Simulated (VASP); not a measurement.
# Ta2O5: single point with LDA

Ta2O5:

```xyz
7
Lattice="4.2223 -3.3490 0.1549 4.2223 3.3490 0.1549 -3.8340 0.0000 4.1394" Properties=species:S:1:pos:R:3 pbc="T T T"
Ta    1.3893   -0.1038    0.5589
Ta    3.2212   -0.1038    3.8903
O     2.3053   -0.1096    2.2246
O     2.5009    1.5719    4.3677
O     4.9457   -0.1039    3.2464
O    -0.3351   -0.1039    1.2028
O     2.1096    1.5719    0.0815
```

| Item | Value |
| --- | --- |
| Program | VASP 6.6.1 |
| Task | single point |
| Functional | LDA |
| Potentials or basis | VASP PAW LDA potentials, release 64 (Ta_sv_GW, O) |
| Cutoff | 700 eV |
| k mesh | 4 × 4 × 4 |
| Occupations | gaussian, width 0.1 eV |
| Spin | no spin polarisation |

* Pressure: 0.6 GPa
* Largest force: 0.212 eV/Å
* Band gap on the k mesh: 3.16 eV (least direct gap 3.31 eV)

Forces on the atoms (eV/Å):
```
Ta   0.138 -0.001 -0.007
Ta  -0.138 -0.001  0.007
O    0.000  0.002  0.000
O   -0.001  0.000  0.001
O    0.163  0.000 -0.136
O   -0.163  0.000  0.136
O    0.001  0.000 -0.001
```

Stress tensor (GPa, compression positive):
```
0.90 0.00 0.12
0.00 0.53 0.00
0.12 0.00 0.33
```

Levels at points of the mesh, in eV from the valence-band top:
```csv
k point,band 25,band 26,band 27,band 28,band 29,band 30,band 31,band 32
"(0.00, 0.00, 0.00)",-0.92,-0.74,-0.25,0.00,3.51,3.68,4.79,5.16
"(0.50, 0.00, 0.00)",-1.16,-0.81,-0.73,-0.33,3.81,4.93,5.13,5.81
"(0.50, 0.50, 0.00)",-1.42,-1.25,-0.33,-0.26,4.72,4.73,5.44,5.51
"(0.00, 0.00, 0.50)",-1.19,-1.04,-0.73,-0.62,3.97,4.75,4.93,5.38
"(0.50, 0.00, 0.50)",-1.04,-0.71,-0.35,-0.28,3.86,5.03,5.43,6.30
"(0.50, 0.50, 0.50)",-1.25,-0.57,-0.32,-0.16,3.16,4.12,5.23,5.62
```

Run time: 5.2 min on 1 thread of AMD EPYC 7R13 Processor (Zen 3) (shared host), peak memory 0.32 GiB.

Caveat: spin-orbit coupling is left out, which moves the levels of the heavy elements. A k mesh can miss the band edges.
